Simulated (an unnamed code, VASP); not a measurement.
One calculation of Be, two programs

Contents of INCAR:

```
SYSTEM = Be
ALGO = Fast
EDIFF = 1E-6
EDIFFG = -0.01
ENCUT = 600
GGA = PE
IBRION = 2
ISIF = 3
ISMEAR = 0
LASPH = .True.
LCHARG = .False.
LREAL = .False.
LWAVE = .False.
NELM = 80
NSW = 100
PREC = Accurate
SIGMA = 0.1
```

The input KPOINTS:

```
k-points
0
Gamma
  24 24 6
  0 0 0
```

File POSCAR:

```
Be
1.0
    2.1943935892      0.0000000000      0.0000000000
   -1.0971967946      1.9004005942      0.0000000000
    0.0000000000      0.0000000000      8.4075846354
Be
4
Direct
    0.3333333333      0.6666666667      0.1089563272
    0.6666666667      0.3333333333      0.6089563272
    0.3333333333      0.6666666667      0.3910436728
    0.6666666667      0.3333333333      0.8910436728
```

Input for the unnamed code:

```yaml
crystal:
  lattice:
    - [2.1943935892, 0.0, 0.0]
    - [-1.0971967946, 1.9004005942, 0.0]
    - [0.0, 0.0, 8.4075846354]
  atoms:
    - { symbol: Be, position: [0.3333333333, 0.6666666667, 0.1089563272] }
    - { symbol: Be, position: [0.6666666667, 0.3333333333, 0.6089563272] }
    - { symbol: Be, position: [0.3333333333, 0.6666666667, 0.3910436728] }
    - { symbol: Be, position: [0.6666666667, 0.3333333333, 0.8910436728] }
basis:
  ecutwfc: 420
kpoints:
  mp_grid: { grid: [24, 24, 6] }
hamiltonian:
  xc: pbe
scf:
  occupations: { method: gaussian, width: 0.1 }
output:
  forces: true
  stress: true
  eigenvalues: true
relax:
  adjacent_minimum: "off"
  f_tol: 0.01
  max_steps: 80
  cell: { stress_tol: 0.05 }
```

Alike in both runs: task relaxation of cell and atoms; functional PBE; k mesh 24 × 24 × 6; occupations gaussian, width 0.1 eV; no spin polarisation.

|  | VASP | unnamed code |
| --- | --- | --- |
| version | VASP 6.6.1 | unnamed code |
| potentials or method | VASP PAW PBE potentials, release 64 (Be) | scalar-relativistic, plane waves, PAW |
| plane-wave cutoff (eV) | 600 | 420 |
| valence electrons in the cell | 8 | 8 |

VASP gave:

| Quantity | Value |
| --- | --- |
| gap on the k mesh at the Fermi level, each at its own relaxed structure (eV) | none |
| relaxed volume (Å³/atom) | 8.85 |
| relaxed length of the cell vector where the two differ most in proportion (Å) | 8.460 |

Estimate the unnamed code's values.

gap on the k mesh at the Fermi level, each at its own relaxed structure (eV): none; relaxed volume (Å³/atom): 8.84; relaxed length of the cell vector where the two differ most in proportion (Å): 8.474.

A gap of «none» marks a metal or a gap that the smearing closes.
